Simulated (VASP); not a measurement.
## RbBr: electric field gradients with PBEsol

Crystal: RbBr.

```
Rb Br
1.0
    -0.03427    3.41036    3.41036
     3.41036   -0.03427    3.41036
     3.41036    3.41036   -0.03427
Rb Br
1 1
Direct
  0.00000 0.00000 0.00000
  0.50000 0.50000 0.50000
```

This cell differs from its parent crystal: equal xy, yz and zx shear strains of -1 %.

```json
{
  "Program": "VASP 6.6.1",
  "Task": "electric field gradients",
  "Functional": "PBEsol",
  "Potentials or basis": "VASP PAW PBE potentials, release 64 (Rb_sv, Br)",
  "Cutoff": "520 eV",
  "k mesh": "7 × 7 × 7",
  "Occupations": "fermi-dirac, width 0.03 eV",
  "Spin": "no spin polarisation",
  "Dipole correction": "no",
  "Further INCAR settings": "ALGO = Normal; EDIFF = 1e-08; NBANDS = 15"
}
```

```yaml
Pressure: 0.0 GPa
Band_gap_on_the_k_mesh: 4.19 eV
Largest_electric_field_gradient_by_atom: Rb +1.8; Br -2.4 V/Å²
```

Levels at points of the mesh, in eV from the valence-band top:
```
           k point  band 4  band 5  band 6  band 7  band 8  band 9  band 10  band 11  band 12  band 13
(0.00, 0.00, 0.00)   -8.46   -8.46   -0.02   -0.02    0.00    4.19     7.14     7.14     7.27     8.08
```

Electric field gradients, principal values (V/Å²):
```tsv
atom	least	middle	greatest (by size)
1 Rb	-0.916	-0.916	1.832
2 Br	1.208	1.208	-2.416
```

Run time: 82 s on 1 thread of Intel(R) Xeon(R) Platinum 8259CL CPU @ 2.50GHz (Skylake/Cascade Lake), on a shared host, peak memory 0.23 GiB.

Caveat: the cell differs from its parent crystal (equal xy, yz and zx shear strains of -1 %); without QUAD_EFG the Cq values of the log hold for a quadrupole moment of 1 mb, not for the nuclei; the PAW data sets were made with another functional, which shifts forces and pressure a little. A k mesh can miss the band edges.
